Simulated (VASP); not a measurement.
A run of VASP 6.6.1:

File INCAR:

```
SYSTEM = Si62As
ALGO     = Normal         ! electronic algorithm
EDIFF    = 1E-7           ! SCF threshold, eV
ENCUT    = 520            ! plane-wave cutoff, eV
GGA      = PE             ! functional
ISIF     = 2              ! what is computed and relaxed
ISMEAR   = -1             ! smearing method
ISPIN    = 2              ! spin polarisation
IVDW     = 12             ! dispersion correction
LASPH    = .True.         ! aspherical terms in the spheres
LCHARG   = .False.        ! write CHGCAR
LORBIT   = 11             ! projections on sites
LREAL    = Auto         
LWAVE    = .False.        ! write WAVECAR
MAGMOM   = 0 0 0 0 0 0 0 0 0 0 0 0 0 0 0 0 0 0 0 0 0 0 0 0 0 0 0 0 0 0 0 0 0 0 0 0 0 0 0 0 0 0 0 0 0 0 0 0 0 0 0 0 0 0 0 0 0 0 0 0 0 0 0 ! initial moments
NBANDS   = 168            ! bands
NELM     = 150            ! most SCF steps
PREC     = Accurate       ! precision mode
SIGMA    = 0.05           ! smearing width, eV
```

KPOINTS

```
k-points
0
Gamma
  1 1 1
  0 0 0
```

Contents of POSCAR:

```
Si62As
1.0
   10.8600000000      0.0000000000      0.0000000000
    0.0000000000     10.8600000000      0.0000000000
    0.0000000000      0.0000000000     10.8600000000
Si As
62 1
Direct
    0.5002187845     -0.0011245856     -0.0004717311
    0.6240393186      0.1247169429      0.1250352670
    0.7518749540      0.2488669429     -0.0019686924
    0.8746260589      0.3738566298      0.1247946593
    0.7514161142      0.0035610497      0.2535895028
    0.8740853591      0.1305427256      0.3809624309
    0.0018338858     -0.0018791897     -0.0009003683
    0.1242936464      0.1246000921      0.1256399632
    0.2490743094      0.2509175875      0.0005680479
    0.3769763352      0.3764060773      0.1228127993
    0.5059645488      0.4973456722     -0.0059904236
    0.6258973297      0.6232291897      0.1233553407
    0.7506895948      0.7520674033      0.0021082873
    0.8756410681      0.8782912523      0.1282720074
    0.2499705341     -0.0009943831      0.2494574586
    0.3747519337      0.1239865562      0.3744979742
    0.4997277164      0.2497324125      0.2490709024
    0.6251226519      0.3746485267      0.3752802026
    0.7500696133      0.4989183241      0.2494160221
    0.8758783610      0.6220589319      0.3752268877
    0.5004766114     -0.0027485267      0.4978636280
    0.6241786372      0.1227778085      0.6246329650
    0.7485494475      0.2548500000      0.5067795580
    0.7499884899     -0.0012568140      0.7496703499
    0.8758414365      0.1233147330      0.8740276243
   -0.0022569061      0.4986732965     -0.0020716390
    0.1243580110      0.6252963168      0.1234693370
    0.2519096685      0.7477052486     -0.0014883978
    0.3747781768      0.8741111418      0.1248176796
   -0.0004280847      0.2496662063      0.2506686004
    0.1250642726      0.3745088398      0.3747927256
    0.2513473297      0.5003385820      0.2487569982
    0.3751096685      0.6264065378      0.3759182320
    0.5008350829      0.7479654696      0.2482639963
    0.6256811234      0.8725218232      0.3740392265
   -0.0002953959      0.0007688766      0.4999901473
    0.1219265193      0.1278632597      0.6249368324
    0.2499720994      0.2490914365      0.4992268877
    0.3746721915      0.3738069061      0.6245750460
    0.5011727440      0.4986337937      0.5010260589
    0.6251364641      0.6245011971      0.6257709945
    0.7522894107      0.7469058932      0.5008267035
    0.8750486188      0.8747872928      0.6244368324
    0.2485884899      0.0014059853      0.7493954880
    0.3736408840      0.1251570902      0.8773022099
    0.5001134438      0.2483632597      0.7483841621
    0.6296834254      0.3728372007      0.8690978821
    0.8732178637      0.6282101289      0.8779639963
    0.0001239411      0.7491247698      0.2498599448
    0.1242447514      0.8752026703      0.3751767035
   -0.0025782689      0.4961571823      0.5023366483
    0.1236875691      0.6221676796      0.6246450276
    0.2490279006      0.7497151934      0.5007698895
    0.3738976980      0.8758116943      0.6251674954
   -0.0050774401      0.2533137201      0.7486963168
    0.1235039595      0.3749373849      0.8733512891
    0.2504968692      0.4990765193      0.7495091160
    0.3771044199      0.6230081952      0.8735905157
    0.5012753223      0.7489624309      0.7488361878
    0.6252401473      0.8743037753      0.8747540516
   -0.0018531308      0.7473337017      0.7482516575
    0.1255507366      0.8723037753      0.8744093923
    0.8505055249      0.3977823204      0.6494459484
```

Potentials or basis: VASP PAW PBE potentials, release 64 (Si, As).

Launch:

```sh
$ cat potpaw_PBE.64/Si/POTCAR potpaw_PBE.64/As/POTCAR > POTCAR
$ mpirun -np 1 vasp_gam > vasp.out
```

Hardware: 1 thread of Intel(R) Xeon(R) Platinum 8259CL CPU @ 2.50GHz (Skylake/Cascade Lake), with other jobs on the host.

**Question.** Estimate the wall time of this run.

**Answer.** It took 12 min on 1 thread of Intel(R) Xeon(R) Platinum 8259CL CPU @ 2.50GHz (Skylake/Cascade Lake) (shared host), peak memory 1.4 GiB. Counts: scf iterations 18, k points 1.
